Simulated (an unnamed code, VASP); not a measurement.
## Rh in VASP and in the unnamed code

```
CELL_PARAMETERS angstrom
2.73098 0.00000 0.00000
-1.36549 2.36510 0.00000
0.00000 0.00000 4.42849
ATOMIC_POSITIONS crystal
Rh 0.67516 0.46018 0.75000
Rh 0.33333 0.66667 0.25000
```

Alike in both runs: task single point; functional PBEsol; k mesh 18 × 18 × 12; occupations gaussian, width 0.15 eV; no spin polarisation.

|  | VASP | unnamed code |
| --- | --- | --- |
| version | VASP 6.6.1 | unnamed code |
| potentials or method | VASP PAW PBE potentials, release 64 (Rh_pv) | scalar-relativistic, plane waves, PAW |
| plane-wave cutoff (eV) | 520 | 420 |
| valence electrons in the cell | 30 | 34 |

```csv
,VASP,unnamed code,unnamed code less VASP
gap on the k mesh at the Fermi level (eV),none,none,-
pressure (GPa),-10.7,-10.6,+0.06
"traceless stress, the component that is largest in VASP (GPa)",3.80,3.82,+0.016
rms of the force components (eV/Å),0.565,0.565,-0.0006
```

VASP's potentials were made for PBE, not for PBEsol. Atom by atom the forces differ by 0.001 eV/Å (rms over components). A gap of «none» marks a metal or a gap that the smearing closes. VASP's potentials hold 30 valence electrons a cell and the unnamed code's 34, so a difference there can come from the potentials and not from the codes.

Time and hardware:

- unnamed code: 20 s of wall time on 1 thread of an AMD EPYC 7R43 (Zen 3), started by `dft run input.yaml --threads 1 --pin off --max-ram 2560MiB --backend cpu --events-out ev --progress --plain --runs-dir out`.

Each time is that of a single run on a shared host, so it is rough. A run may also have computed things that aren't shown. The unnamed code was a development build.
